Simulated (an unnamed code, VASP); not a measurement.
**H2Os3 in VASP and in the unnamed code**

The input INCAR:

```
SYSTEM = H2Os3
PREC = Accurate
ENCUT = 600
EDIFF = 1E-6
ISMEAR = 0
SIGMA = 0.1
LREAL = .FALSE.
LASPH = .TRUE.
NELM = 80
ALGO = Normal
ISIF = 3
LWAVE = .FALSE.
LCHARG = .FALSE.
GGA = PE
IBRION = 2
NSW = 90
EDIFFG = -0.04
```

Contents of KPOINTS:

```
regular mesh
0
G
  6 6 6
  0 0 0
```

File POSCAR:

```
H2Os3
1.0
    4.2550035563      0.0000000000      0.0000000000
   -2.1275017781      3.6849411729      0.0000000000
    0.0000000000      0.0000000000      3.3934139916
H Os
2 3
Direct
    0.3333333333      0.6666666667      0.5000000000
    0.6666666667      0.3333333333      0.5000000000
    0.0000000000      0.0000000000      0.5000000000
    0.3333333333      0.6666666667      0.0000000000
    0.6666666667      0.3333333333      0.0000000000
```

Input for the unnamed code:

```yaml
crystal:
  lattice:
    - [4.2550035563, 0.0, 0.0]
    - [-2.1275017781, 3.6849411729, 0.0]
    - [0.0, 0.0, 3.3934139916]
  atoms:
    - { symbol: H, position: [0.3333333333, 0.6666666667, 0.5] }
    - { symbol: H, position: [0.6666666667, 0.3333333333, 0.5] }
    - { symbol: Os, position: [0.0, 0.0, 0.5] }
    - { symbol: Os, position: [0.3333333333, 0.6666666667, 0.0] }
    - { symbol: Os, position: [0.6666666667, 0.3333333333, 0.0] }
basis:
  ecutwfc: 420
kpoints:
  mp_grid: { grid: [6, 6, 6] }
hamiltonian:
  xc: pbe
scf:
  occupations: { method: gaussian, width: 0.1 }
  lower_state_search: "off"
output:
  forces: true
  stress: true
  eigenvalues: true
relax:
  adjacent_minimum: "off"
  f_tol: 0.04
  max_steps: 70
  cell: { stress_tol: 0.4 }
```

Alike in both runs: task relaxation of cell and atoms; functional PBE; k mesh 6 × 6 × 6; occupations gaussian, width 0.1 eV; no spin polarisation.

|  | VASP | unnamed code |
| --- | --- | --- |
| version | VASP 6.6.1 | unnamed code |
| potentials or method | VASP PAW PBE potentials, release 64 (H, Os) | scalar-relativistic, plane waves, PAW |
| plane-wave cutoff (eV) | 600 | 420 |
| valence electrons in the cell | 26 | 50 |

VASP gave:

* gap on the k mesh at the Fermi level, each at its own relaxed structure (eV): none
* relaxed volume (Å³/atom): 10.61
* relaxed length of the cell vector where the two differ most in proportion (Å): 3.382

Problem. Estimate the unnamed code's values.

Solution. gap on the k mesh at the Fermi level, each at its own relaxed structure (eV): none; relaxed volume (Å³/atom): 10.61; relaxed length of the cell vector where the two differ most in proportion (Å): 3.371.

A gap of «none» marks a metal or a gap that the smearing closes. VASP's potentials hold 26 valence electrons a cell and the unnamed code's 50, so a difference there can come from the potentials and not from the codes.

Neither program's run includes spin-orbit coupling.

Time and hardware:

|  | VASP | unnamed code |
| --- | --- | --- |
| wall time | not given | 3.4 s |
| run on | 1 core | 1 thread |
| processor | Intel Xeon 6975P-C (Granite Rapids) | Intel Xeon Platinum 8559C (Emerald Rapids) |
| launch command | `mpirun -np 1 vasp_std > vasp.out` | `dft run input.yaml --threads 1 --pin off --max-ram 2560MiB --backend cpu --events-out ev --progress --plain --runs-dir out` |

Each time is that of a single run on a shared host, so it is rough. The unnamed code's time covers its whole relaxation, of 3 steps. The unnamed code was a development build.
